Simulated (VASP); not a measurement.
NiO2, 3 atoms in the cell. The structure is monoclinic, space group C2/m (No. 12). The conventional cell has a = 4.875 Å, b = 2.814 Å, c = 4.802 Å, α = 90.00°, β = 109.55°, γ = 90.00°. Ni (site symmetry 2/m) has 6 O at 1.92 to 1.95 Å within 2.5 Å. O (site symmetry m) has 3 Ni at 1.92 to 1.95 Å within 2.5 Å. 

| Quantity | Value |
| --- | --- |
| Program | VASP 6.6.1 |
| Task | single point |
| Functional | r2SCAN |
| Potentials or basis | VASP PAW PBE potentials, release 64 (Ni, O) |
| Cutoff | 660 eV |
| k mesh | 8 × 8 × 4 |
| Occupations | gaussian, width 0.1 eV |
| Spin | collinear spin, ferromagnetic start |
| Starting moments | [2.0, 0.0, 0.0] μB |
| Dipole correction | no |
| Further INCAR settings | ALGO = Normal; EDIFF = 1e-06; NBANDS = 22 |

Potentials or basis: VASP PAW PBE potentials, release 64 (Ni, O).

Launch:

```bash
$ cat potpaw_PBE.64/Ni/POTCAR potpaw_PBE.64/O/POTCAR > POTCAR
$ cp INCAR.step1 INCAR
$ mpirun -np 1 vasp_std > vasp.out
$ cp INCAR.step2 INCAR
$ mpirun -np 1 vasp_std > vasp.out
```

Hardware: 1 thread of Oxide Virtual Turin-like Processor, on a shared host.

**Question.** Estimate the wall time of this run.

**Answer.** It took 6.3 min on 1 thread of Oxide Virtual Turin-like Processor, on a shared host, peak memory 0.23 GiB. Counts: k points 78.
